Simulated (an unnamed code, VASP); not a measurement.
**Two plane-wave programs on BN**

```
B N
1.0
     2.21463    0.00000    0.00000
    -1.10732    2.15498    0.00000
     0.00000    0.00000    5.78079
B N
2 2
Direct
  0.32304 0.64609 0.25000
  0.67696 0.35391 0.75000
  0.35477 0.70955 0.75000
  0.64523 0.29045 0.25000
```

Change from the starting cell: normal strain along x -0.1100, normal strain along z -0.1100.

Alike in both runs: functional LDA; k mesh 12 × 12 × 4; occupations gaussian, width 0.05 eV; no spin polarisation.

The unnamed code relaxed the structure, and its values are those at the end. VASP's run is a single point on that final structure, the one shown.

|  | VASP | unnamed code |
| --- | --- | --- |
| version | VASP 6.6.1 | unnamed code |
| potentials or method | VASP PAW LDA potentials, release 64 (B, N), cutoff 520 eV | scalar-relativistic, plane waves, PAW |
| valence electrons in the cell | 16 | 16 |

The unnamed code gave:

| Quantity | Value |
| --- | --- |
| gap on the k mesh at the Fermi level (eV) | 3.31 |
| least direct gap on the mesh (eV) | 4.31 |
| pressure (GPa) | 66.2 |
| rms of the force components (eV/Å) | 0.006 |

Task: Estimate VASP's values.

Result: gap on the k mesh at the Fermi level (eV): 3.30; least direct gap on the mesh (eV): 4.29; pressure (GPa): 66.9; rms of the force components (eV/Å): 0.001.

LDA's correlation is that of Perdew and Zunger in VASP and of Perdew and Wang (1992) in the unnamed code. Both programs put the cell under a high pressure, so it lies far from rest at this level. The unnamed code's warnings: stress scf threshold loose.

Noted on VASP's run: the cell as given lies far from equilibrium.

Time and hardware:

|  | unnamed code | VASP |
| --- | --- | --- |
| wall time | 8.7 s | not given |
| run on | 1 thread | 1 core |
| processor | Intel Xeon 6975P-C (Granite Rapids) | AMD EPYC 9R45 (Zen 5) |
| launch command | `dft run input.yaml --threads 1 --pin off --max-ram 2048MiB --backend cpu --events-out ev --progress --plain --runs-dir out` | `mpirun -np 1 vasp_std > vasp.out` |

Each time is that of a single run on a shared host, so it is rough. The unnamed code's time covers its whole relaxation, of 5 steps. The unnamed code was a development build. These times show the scale of the cost.
